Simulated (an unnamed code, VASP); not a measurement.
One calculation of Mn, two programs

```
CELL_PARAMETERS angstrom
0.00000 2.55228 2.55228
2.55228 0.00000 2.55228
2.55228 2.55228 0.00000
ATOMIC_POSITIONS crystal
Mn 0.12500 0.12500 0.12500
Mn 0.87500 0.87500 0.87500
```

Alike in both runs: task single point; functional PBEsol; k mesh 12 × 12 × 12; occupations fermi-dirac, width 0.05 eV; collinear spin.

|  | VASP | unnamed code |
| --- | --- | --- |
| version | VASP 6.6.1 | unnamed code |
| potentials or method | VASP PAW PBE potentials, release 64 (Mn_pv) | plane waves (420 eV) with PAW, scalar-relativistic |
| plane-wave cutoff (eV) | 520 | 420 |
| valence electrons in the cell | 26 | 30 |

VASP gave:

```
pressure (GPa)                                                : -4.5
net moment per atom (μB)                                      : 0.00
size of the moment on the site where the two differ most (μB) : 2.11
```

Problem. Which values does the unnamed code return?

Solution. Pressure (GPa): -4.9; net moment per atom (μB): 0.00; size of the moment on the site where the two differ most (μB): 1.94.

VASP's potentials were made for PBE, not for PBEsol, and the unnamed code warns of the same on its side. Site moments also hang on the region over which each program counts them. VASP's potentials hold 26 valence electrons a cell and the unnamed code's 30, so a difference there can come from the potentials and not from the codes.
